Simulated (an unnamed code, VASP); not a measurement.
# LiH in VASP and in the unnamed code

```xyz
8
Lattice="1.4021 0.8095 9.5179 -1.4021 0.8095 9.5179 0.0000 -1.6190 9.5179" Properties=species:S:1:pos:R:3 pbc="T T T"
Li    0.0000    0.0000    0.0000
Li    0.0000    0.0000   14.2768
Li    0.0000    0.0000   26.1051
Li    0.0000    0.0000    2.4486
H     0.0000    0.0000   22.6386
H     0.0000    0.0000    5.9151
H     0.0000    0.0000   17.8126
H     0.0000    0.0000   10.7410
```

Alike in both runs: task relaxation of cell and atoms; functional PBE; k mesh 12 × 12 × 12; occupations gaussian, width 0.02 eV; no spin polarisation.

|  | VASP | unnamed code |
| --- | --- | --- |
| version | VASP 6.6.1 | unnamed code |
| potentials or method | VASP PAW PBE potentials, release 64 (Li_sv, H) | scalar-relativistic, plane waves, PAW |
| plane-wave cutoff (eV) | 600 | 420 |
| valence electrons in the cell | 16 | 16 |

```tsv
	VASP	unnamed code	unnamed code less VASP
gap on the k mesh at the Fermi level, each at its own relaxed structure (eV)	3.62	3.62	+0.003
relaxed volume (Å³/atom)	8.10	8.12	+0.016
relaxed length of the cell vector where the two differ most in proportion (Å)	9.655	9.657	+0.0024
```

Noted on VASP's run: the cutoff is under 1.25 times that of the potentials, so the pressure is a little rough; the relaxation stopped at its first step, so nothing moved.

How long it took:

|  | VASP | unnamed code |
| --- | --- | --- |
| wall time | not given | 34 s |
| run on | 1 core | 1 thread |
| processor | Intel Xeon 6975P-C (Granite Rapids) | Arm Neoverse V1 |
| launch command | `mpirun -np 1 vasp_std > vasp.out` | `dft run input.yaml --threads 1 --pin off --max-ram 2560MiB --backend cpu --events-out ev --progress --plain --runs-dir out` |

Each time is that of a single run on a host shared with other jobs, which can slow it. The unnamed code's time covers its whole relaxation, of 3 steps. The unnamed code was a development build.
